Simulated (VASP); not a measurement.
# TePb (Fm-3m) in VASP: notebook

The runs below take TePb through single point, with PBE+D3(BJ).

All numbers are computed with VASP 6.6.1; they aren't measurements. Logs are shortened: lines on timing, memory, paths and dates and some standing lists are left out, and cuts for length are marked.

### Step 1. The cell of the first run

Symmetry: Fm-3m, No. 225, cubic system. Conventional cell: a = 6.269 Å, b = 6.269 Å, c = 6.269 Å, α = 90.00°, β = 90.00°, γ = 90.00°. Within 4.1 Å of Te (site symmetry m-3m) lie 6 Pb at 3.13 Å. Pb (site symmetry m-3m) has 6 Te at 3.13 Å within 4.1 Å.

### Step 2. Single point, PBE+D3(BJ) (30.80 Å³/atom)

Input file INCAR:

```
  PREC = Accurate
  ENCUT = 500
  EDIFF = 1E-6
  ISMEAR = 0
  SIGMA = 0.02
  LREAL = F
  LASPH = T
  NELM = 120
  ALGO = Normal
  ISIF = 2
  LWAVE = F
  LCHARG = T
  GGA = PE
  IVDW = 12
  LELF = T
  LVHAR = T
  NBANDS = 17
  GGA_COMPAT = F
```

Input file KPOINTS:

```
regular mesh
0
Gamma
  8 8 8
```

Input file POSCAR:

```
TePb
1.0
    0.0000000000      3.1347159840      3.1347159840
    3.1347159840      0.0000000000      3.1347159840
    3.1347159840      3.1347159840      0.0000000000
Te Pb
1 1
Direct
    0.5000000000      0.5000000000      0.5000000000
    0.0000000000      0.0000000000      0.0000000000
```

Potentials or basis: VASP PAW PBE potentials, release 64 (Te, Pb_d).

Started as:

```console
$ cat potpaw_PBE.64/Te/POTCAR potpaw_PBE.64/Pb_d/POTCAR > POTCAR
$ mpirun -np 1 vasp_std > vasp.out
```

OUTCAR:

```text
PREC = Accurate
   ENCUT = 500
   EDIFF = 1E-6
   ISMEAR = 0
   LREAL = F
   LASPH = T
   NELM = 120
   ISIF = 2
   GGA = PE
   IVDW = 12
 IVDW          = 12

 ion  position               nearest neighbor table
   1  0.500  0.500  0.500-   2 3.13   2 3.13   2 3.13   2 3.13   2 3.13   2 3.13
   2  0.000  0.000  0.000-   1 3.13   1 3.13   1 3.13   1 3.13   1 3.13   1 3.13

  LATTYP: Found a face centered cubic cell.
 ALAT       =     6.2694319680

  Lattice vectors:

 A1 = (   0.0000000000,   3.1347159840,   3.1347159840)
 A2 = (   3.1347159840,   0.0000000000,   3.1347159840)
 A3 = (   3.1347159840,   3.1347159840,   0.0000000000)

Analysis of symmetry for initial positions (statically):
=====================================================================
 Subroutine PRICEL returns:
 Original cell was already a primitive cell.

 Routine SETGRP: Setting up the symmetry group for a
 face centered cubic supercell.

 Subroutine GETGRP returns: Found 48 space group operations
 (whereof 48 operations were pure point group operations)
 out of a pool of 48 trial point group operations.

The static configuration has the point symmetry O_h .

Analysis of symmetry for dynamics (positions and initial velocities):
=====================================================================
 Subroutine PRICEL returns:
 Original cell was already a primitive cell.

 Routine SETGRP: Setting up the symmetry group for a
 face centered cubic supercell.

 Subroutine GETGRP returns: Found 48 space group operations
 (whereof 48 operations were pure point group operations)
 out of a pool of 48 trial point group operations.

The dynamic configuration has the point symmetry O_h .

 Subroutine INISYM returns: Found 48 space group operations
 (whereof 48 operations are pure point group operations),
 and found     1 'primitive' translations

----------------------------------------------------------------------------------------

                                     Primitive cell

  volume of cell :      61.6062

  direct lattice vectors                    reciprocal lattice vectors
     0.000000000  3.134715984  3.134715984    -0.159504083  0.159504083  0.159504083
     3.134715984  0.000000000  3.134715984     0.159504083 -0.159504083  0.159504083
     3.134715984  3.134715984  0.000000000     0.159504083  0.159504083 -0.159504083

  length of vectors
     4.433157859  4.433157859  4.433157859     0.276269177  0.276269177  0.276269177

  position of ions in fractional coordinates (direct lattice)
     0.500000000  0.500000000  0.500000000
     0.000000000  0.000000000  0.000000000

  ion indices of the primitive-cell ions
   primitive index   ion index
                 1           1
                 2           2

----------------------------------------------------------------------------------------

 KPOINTS: regular mesh

Automatic generation of k-mesh.
 Grid dimensions read from file:
 generate k-points for:    8    8    8

 Generating k-lattice:

  Cartesian coordinates                     Fractional coordinates (reciprocal lattice)
    -0.019938010  0.019938010  0.019938010     0.125000000  0.000000000  0.000000000
     0.019938010 -0.019938010  0.019938010     0.000000000  0.125000000  0.000000000
     0.019938010  0.019938010 -0.019938010     0.000000000  0.000000000  0.125000000

  Length of vectors
     0.034533647  0.034533647  0.034533647

  Shift w.r.t. Gamma in fractional coordinates (k-lattice)
     0.000000000  0.000000000  0.000000000

 Subroutine IBZKPT returns following result:
 ===========================================

 Found     29 irreducible k-points:

 Following reciprocal coordinates:
            Coordinates               Weight
  0.000000  0.000000  0.000000      1.000000
  0.125000  0.000000  0.000000      8.000000
  0.250000  0.000000  0.000000      8.000000
  0.375000  0.000000  0.000000      8.000000
  0.500000  0.000000  0.000000      4.000000
  0.125000  0.125000  0.000000      6.000000
[... 16 lines left out ...]
  0.500000  0.250000  0.125000     48.000000
 -0.375000  0.250000  0.125000     24.000000
 [... further k-points ...]
   k-points           NKPTS =     29   k-points in BZ     NKDIM =     29   number of bands    NBANDS=     17
   number of dos      NEDOS =    301   number of ions     NIONS =      2
   total plane-waves  NPLWV =  32768
   dimension x,y,z NGX =    32 NGY =   32 NGZ =   32
   dimension x,y,z NGXF=    64 NGYF=   64 NGZF=   64
   ions per type =               1   1
   NGX,Y,Z   is equivalent  to a cutoff of  12.00, 12.00, 12.00 a.u.
   NGXF,Y,Z  is equivalent  to a cutoff of  24.00, 24.00, 24.00 a.u.
 SYSTEM =  unknown system
   PREC   = accura    normal or accurate (medium, high low for compatibility)
   ISTART =      0    job   : 0-new  1-cont  2-samecut
   ICHARG =      2    charge: 1-file 2-atom 10-const
   ISPIN  =      1    spin polarized calculation?
   LNONCOLLINEAR =      F non collinear calculations
   LSORBIT =      F    spin-orbit coupling
   LASPH  =      T    aspherical Exc in radial PAW
   ENCUT  =  500.0 eV  36.75 Ry    6.06 a.u.   8.08  8.08  8.08*2*pi/ulx,y,z
   NELM   =    120;   NELMIN=  2; NELMDL= -5     # of ELM steps
   EDIFF  = 0.1E-05   stopping-criterion for ELM
   LREAL  =      F    real-space projection
   EDIFFG = 0.1E-04   stopping-criterion for IOM
   NSW    =      0    number of steps for IOM
   IBRION =     -1    ionic relax: 0-MD 1-quasi-New 2-CG
   NFREE  =      0    steps in history (QN), initial steepest desc. (CG)
   ISIF   =      2    stress and relaxation
   ISYM   =      2    0-nonsym 1-usesym 2-fastsym
   POTIM  = 0.5000    time-step for ionic-motion
   TEBEG  =    0.0;   TEEND  =   0.0 temperature during run
   PSTRESS=    0.0 pullay stress
   NELECT =      20.0000    total number of electrons
   NUPDOWN=      -1.0000    fix difference up-down
   EMIN   =  10.00;   EMAX   =-10.00  energy-range for DOS
   EFERMI =   0.00;   METHOD = LEGACY
   ISMEAR =     0;   SIGMA  =   0.02  broadening in eV -4-tet -1-fermi 0-gaus
   EFERMI_NEDOS =   21; number of points for ismear=-14 and -15
   IALGO  =     38    algorithm
   IMIX   =      4    mixing-type and parameters
     AMIX     =   0.40;   BMIX     =  1.00
     AMIX_MAG =   1.60;   BMIX_MAG =  1.00
  volume/ion in A,a.u.               =      30.80       207.87
  Fermi-wavevector in a.u.,A,eV,Ry     =   1.125149  2.126223 17.224429  1.265960
  Thomas-Fermi vector in A             =   2.261824
   LORBIT       =      0    0 simple, 1 ext, 2 COOP (PROOUT), +10 PAW based schemes
   GGA     = PE    functional components
   LHFCALC =     F    Hartree Fock is set to
   AEXX    =    0.0000 exact exchange contribution
   IVDW    =    12    specifies the selected vdW correction
   LEPSILON=     F    determine dielectric tensor
   LRPA    =     F    only Hartree local field effects (RPA)
 non-spin polarized calculation
 Gauss-broadening in eV      SIGMA  =   0.02
  energy-cutoff  :      500.00
  volume of cell :       61.61
 maximum number of plane-waves:      1588
   NGX = 17   NGY = 17   NGZ = 17

 number of electron      20.0000002 magnetization

 Free energy of the ion-electron system (eV)
  ---------------------------------------------------
  ext. energy  EPLUGINS =         0.00000000
  ---------------------------------------------------
  free energy    TOTEN  =        -7.33408558 eV

  energy without entropy =       -7.33408558  energy(sigma->0) =       -7.33408558

 E-fermi :   7.0165     XC(G=0):  -9.7159

 val. band max:        6.8957556589   @ k =   0.5000   0.0000   0.0000
 cond. band min:       7.4091334318   @ k =   0.5000   0.0000   0.0000
 fundamental gap:      0.5133777729
 Fermi energy:         7.0165222871

 k-point     1 :       0.0000    0.0000    0.0000
  band No.  band energies     occupation
      1     -10.0439      2.00000
      2     -10.0439      2.00000
      3     -10.0268      2.00000
      4     -10.0268      2.00000
      5     -10.0268      2.00000
      6      -5.9651      2.00000
[... 9 lines left out ...]
     16      12.4299      0.00000
     17      13.8602      0.00000

 k-point     2 :       0.1250    0.0000    0.0000
  band No.  band energies     occupation
      1     -10.0469      2.00000
      2     -10.0469      2.00000
      3     -10.0264      2.00000
      4     -10.0238      2.00000
      5     -10.0238      2.00000
      6      -5.8133      2.00000
[... 9 lines left out ...]
     16      12.7481      0.00000
     17      15.0840      0.00000

 k-point     3 :       0.2500    0.0000    0.0000
  band No.  band energies     occupation
      1     -10.0550      2.00000
      2     -10.0550      2.00000
      3     -10.0257      2.00000
      4     -10.0151      2.00000
      5     -10.0151      2.00000
      6      -5.3728      2.00000
[... 9 lines left out ...]
     16      13.5931      0.00000
     17      17.3439      0.00000

 k-point     4 :       0.3750    0.0000    0.0000
  band No.  band energies     occupation
      1     -10.0637      2.00000
      2     -10.0637      2.00000
      3     -10.0251      2.00000
      4     -10.0059      2.00000
      5     -10.0059      2.00000
      6      -4.7234      2.00000
[... 9 lines left out ...]
     16      14.8788      0.00000
     17      17.9830      0.00000
[... 343 lines left out ...]
      1     -10.0793      2.00000
      2     -10.0462      2.00000
      3     -10.0290      2.00000
      4     -10.0092      2.00000
      5     -10.0078      2.00000
      6      -4.9953      2.00000
[... 9 lines left out ...]
     16      15.6692      0.00000
     17      15.8872      0.00000

 k-point    23 :       0.5000    0.2500    0.1250
  band No.  band energies     occupation
      1     -10.0882      2.00000
      2     -10.0532      2.00000
      3     -10.0238      2.00000
      4     -10.0076      2.00000
      5     -10.0013      2.00000
      6      -4.4000      2.00000
[... 9 lines left out ...]
     16      15.8565      0.00000
     17      17.0990      0.00000

 k-point    24 :      -0.3750    0.2500    0.1250
  band No.  band energies     occupation
      1     -10.0911      2.00000
      2     -10.0569      2.00000
      3     -10.0189      2.00000
      4     -10.0102      2.00000
      5      -9.9980      2.00000
      6      -4.0228      2.00000
[... 9 lines left out ...]
     16      16.6987      0.00000
     17      17.0485      0.00000

 [... further k-points ...]

------------------------ aborting loop because EDIFF is reached ----------------------------------------

 Edisp (eV)   -0.88387

 E8    (eV) :    -0.4281

  FORCE on cell =-STRESS in cart. coord.  units (eV):
  Direction    XX          YY          ZZ          XY          YZ          ZX
  --------------------------------------------------------------------------------------
  -------------------------------------------------------------------------------------
  Total       1.92615     1.92615     1.92615     0.00000    -0.00000     0.00000
  in kB      50.09294    50.09294    50.09294     0.00000    -0.00000     0.00000
  external pressure =       50.09 kB  Pullay stress =        0.00 kB

 VOLUME and BASIS-vectors are now :
 -----------------------------------------------------------------------------
  energy-cutoff  :      500.00
  volume of cell :       61.61
      direct lattice vectors                 reciprocal lattice vectors
     0.000000000  3.134715984  3.134715984    -0.159504083  0.159504083  0.159504083
     3.134715984  0.000000000  3.134715984     0.159504083 -0.159504083  0.159504083
     3.134715984  3.134715984  0.000000000     0.159504083  0.159504083 -0.159504083

 POSITION                                       TOTAL-FORCE (eV/Angst)
 -----------------------------------------------------------------------------------
      3.13472      3.13472      3.13472         0.000000      0.000000      0.000000
      0.00000      0.00000      0.00000        -0.000000     -0.000000     -0.000000
 -----------------------------------------------------------------------------------
    total drift:                                0.000000     -0.000000     -0.000000

  FREE ENERGIE OF THE ION-ELECTRON SYSTEM (eV)
  ---------------------------------------------------
  free  energy   TOTEN  =        -8.2179509869 eV

  energy  without entropy=       -8.2179509869  energy(sigma->0) =       -8.21795099
```

Wall time 18 s (1 thread of Intel Xeon Platinum 8259CL at 2.50GHz (Skylake/Cascade Lake), shared host); peak memory 0.2 GiB.

What came out:

* Free energy: -8.2180 eV
* Pressure: 5.0 GPa
* Band gap on the k mesh: 0.51 eV
* Dispersion energy per atom: -0.442 eV

Caveat: the cell stands under pressure; spin-orbit coupling is left out, which moves the levels of the heavy elements. A k mesh can miss the band edges.

(Continued in part 2 of 2.)
